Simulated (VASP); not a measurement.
Input of a VASP 6.6.1 run:

File INCAR:

```
PREC = Accurate
ENCUT = 400
EDIFF = 1E-6
ISMEAR = 0
SIGMA = 0.05
LREAL = False
LASPH = True
NELM = 120
ALGO = Normal
ISIF = 2
LWAVE = False
LCHARG = False
GGA = PE
NBANDS = 48
GGA_COMPAT = False
```

KPOINTS

```
regular mesh
0
Gamma
  2 2 2
```

Contents of POSCAR:

```
Si
1.0
    0.0000000000      5.4300000000      5.4300000000
    5.4300000000      0.0000000000      5.4300000000
    5.4300000000      5.4300000000      0.0000000000
Si
17
Direct
   -0.0239353591     -0.0237069982      0.0674747698
    0.1304161142      0.1307465009      0.1260111418
    0.0145722836      0.0148035912      0.4990639963
    0.1026348987      0.1027995396      0.6855319521
    0.0083566298      0.5017746777     -0.0138986188
    0.1310201657      0.6088687845      0.1272647330
    0.0149336096      0.4656976980      0.5003056169
    0.1387184162      0.6210948435      0.6146239411
    0.5014752302      0.0086582873     -0.0138962247
    0.6086334254      0.1312757827      0.1272803867
    0.4656741252      0.0150102210      0.5003280847
    0.6209168508      0.1388557090      0.6146161142
    0.5018936464      0.5021555249     -0.0124833333
    0.6368954880      0.6371833333      0.0887770718
    0.5113779926      0.5115371087      0.4627595764
    0.6208609576      0.6210071823      0.6161756906
    0.8298116943      0.8300448435      0.5052081952
```

Potentials or basis: VASP PAW PBE potentials, release 64 (Si).

The run is started by

```bash
$ cat potpaw_PBE.64/Si/POTCAR > POTCAR
$ mpirun -np 1 vasp_std > vasp.out
```

Question: Estimate the largest force.

Answer: 0.080 eV/Å.

Question: Estimate the pressure.

Answer: 4.6 GPa.

Stress tensor (GPa, compression positive):
```
 4.61 -0.43  0.46
-0.43  4.61  0.46
 0.46  0.46  4.63
```

Caveat: the k points lie up to 0.50 Å⁻¹ apart.

Time and hardware: the PBE single point behind this (17 atoms in its input) needed 2.1 min of wall time on one MPI rank of Intel Xeon (Emerald Rapids). The host was shared, so the time is rough.
